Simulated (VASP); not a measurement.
Mg2NCl, 4 atoms in the cell. The structure is trigonal, space group R-3m (No. 166). The conventional cell has a = 3.056 Å, b = 3.056 Å, c = 18.009 Å, α = 90.00°, β = 90.00°, γ = 120.00°. Within 2.7 Å of Mg (site symmetry 3m) lie 3 N at 2.03 Å and 3 Cl at 2.66 Å and 3 Mg at 2.68 Å. Within 2.7 Å of N (site symmetry -3m) lie 6 Mg at 2.03 Å. Cl (site symmetry -3m) has 6 Mg at 2.66 Å and 6 Cl at 3.06 Å and 6 N at 3.48 Å within 3.5 Å.  This cell differs from its parent crystal: strain -0.080 along x and y, +0.000 along z.

* Program: VASP 6.6.1
* Task: single point
* Functional: PBEsol
* Potentials or basis: VASP PAW PBE potentials, release 64 (Mg, N, Cl)
* Cutoff: 520 eV
* k mesh: 9 × 9 × 9
* Occupations: gaussian, width 0.05 eV
* Spin: no spin polarisation
* Dipole correction: no
* Further INCAR settings: ALGO = Normal; EDIFF = 1e-06; NBANDS = 16

Potentials or basis: VASP PAW PBE potentials, release 64 (Mg, N, Cl).

The run is started by

```sh
$ cat potpaw_PBE.64/Mg/POTCAR potpaw_PBE.64/N/POTCAR potpaw_PBE.64/Cl/POTCAR > POTCAR
$ mpirun -np 1 vasp_std > vasp.out
```

Hardware: 1 thread of Intel Xeon 8481C, with other jobs on the host.

Problem. Estimate the wall time of this run.

Solution. It took 4.4 min on 1 thread of Intel Xeon 8481C (shared host), peak memory 0.34 GiB. Counts: scf iterations 14, k points 85.
